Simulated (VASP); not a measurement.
The system is Cs3Pr.

```xyz
4
Lattice="5.6036 0.0000 0.0000 0.0000 5.6036 0.0000 0.0000 0.0000 5.6036" Properties=species:S:1:pos:R:3 pbc="T T T"
Cs    0.0000    2.8018    2.8018
Cs    2.8018    0.0000    2.8018
Cs    2.8018    2.8018    0.0000
Pr    0.0000    0.0000    0.0000
```

The cell was generated, and may not be a known phase.

* Program: VASP 6.6.1
* Task: relaxation of cell and atoms
* Functional: PBE
* Potentials or basis: VASP PAW PBE potentials, release 64 (Cs_sv, Pr_3), 4f in core
* Cutoff: 500 eV
* k mesh: 4 × 4 × 4
* Occupations: gaussian, width 0.2 eV
* Spin: no spin polarisation

At the start: pressure 4.6 GPa; volume 43.99 Å³/atom.

Q: Where does the relaxation end?

A: Over 4 steps the energy falls by 337.0 meV/atom and the volume is 76.14 Å³/atom (+73.1 %); space group Pm-3m (No. 221, to 0.1 Å) before and after.

Step by step:
```
step  energy change (eV)  largest force (eV/Å)  pressure (GPa)  volume (Å³)
   1              0.0000                0.0000            4.59       175.95
   2             -0.7465                0.0000            2.54       210.07
   3             -1.3315                0.0000            0.28       288.66
   4             -1.3480                0.0000            0.06       304.55
```

Final structure:
```
Cs Pr
1.0
     6.72800    0.00000    0.00000
     0.00000    6.72800    0.00000
     0.00000    0.00000    6.72800
Cs Pr
3 1
Direct
  0.00000 0.50000 0.50000
  0.50000 0.00000 0.50000
  0.50000 0.50000 0.00000
  0.00000 0.00000 0.00000
```

Caveat: the volume moved by over 15 % at a fixed basis, so the end points are rough; the highest band is partly filled, so the run has too few bands.

Timing: the PBE cell relaxation behind this (4 atoms in its input) took 2.7 min of wall time on one MPI rank of Intel Xeon Platinum 8488C (Sapphire Rapids). Launch command: `mpirun -np 1 vasp_std > vasp.out`. The host was shared with other jobs, which can slow a run.
